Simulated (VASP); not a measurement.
Input of a VASP 6.6.1 run:

POSCAR

```
HgTe
1.0
    4.8152808514      0.0000000000      0.0000000000
   -2.4076404257      4.1701555437      0.0000000000
    0.0000000000      0.0000000000     10.2497055574
Hg Te
3 3
Direct
    0.2886911212      0.2886911212      0.0000000000
    0.0000000000      0.7113088788      0.6666666667
    0.7113088788      0.0000000000      0.3333333333
    0.5022846402      0.5022846402      0.5000000000
    0.0000000000      0.4977153598      0.1666666667
    0.4977153598      0.0000000000      0.8333333333
```

File INCAR.step1:

```
SYSTEM = HgTe
PREC = Accurate ; ENCUT = 520
ISMEAR = 0 ; SIGMA = 0.02
LREAL = .False. ; LASPH = .True.
NELM = 80 ; NBANDS = 36
GGA = PE ; ALGO = Normal
EDIFF = 1E-4 ; LWAVE = .True.
LCHARG = .False.
```

INCAR.step2

```
SYSTEM = HgTe
PREC = Accurate ; ENCUT = 520
EDIFF = 1E-7 ; ISMEAR = 0
SIGMA = 0.02 ; LREAL = .False.
LASPH = .True. ; NELM = 80
ALGO = Normal ; ISIF = 2
LWAVE = .False. ; LCHARG = .True.
METAGGA = R2SCAN ; LMIXTAU = .True.
LELF = .True. ; LVHAR = .True.
NBANDS = 36 ; ISTART = 1
```

The input KPOINTS:

```
regular mesh
0
Gamma
  6 6 4
  0 0 0
```

Potentials or basis: VASP PAW PBE potentials, release 64 (Hg, Te).

Run with:

```bash
$ cat potpaw_PBE.64/Hg/POTCAR potpaw_PBE.64/Te/POTCAR > POTCAR
$ cp INCAR.step1 INCAR
$ mpirun -np 1 vasp_std > vasp.out
$ cp INCAR.step2 INCAR
$ mpirun -np 1 vasp_std > vasp.out
```

(1) Estimate the largest force.

(2) Estimate the pressure.

(3) Estimate the band gap on the k mesh.

Results:

(1) 0.040 eV/Å.

(2) -0.2 GPa.

(3) 1.19 eV, indirect (least direct gap 1.25 eV).

Caveat: the cell differs from its parent crystal (biaxial strain in the a-b plane: +3.0 %, then relaxed in part); the PAW data sets were made with another functional, which shifts forces and pressure a little; spin-orbit coupling is left out, which moves the levels of the heavy elements.

Timing: the r2SCAN single point behind this (6 atoms in its input) took 5.4 min on one MPI rank of Intel Xeon 6975P-C (Granite Rapids). The host was shared with other jobs.
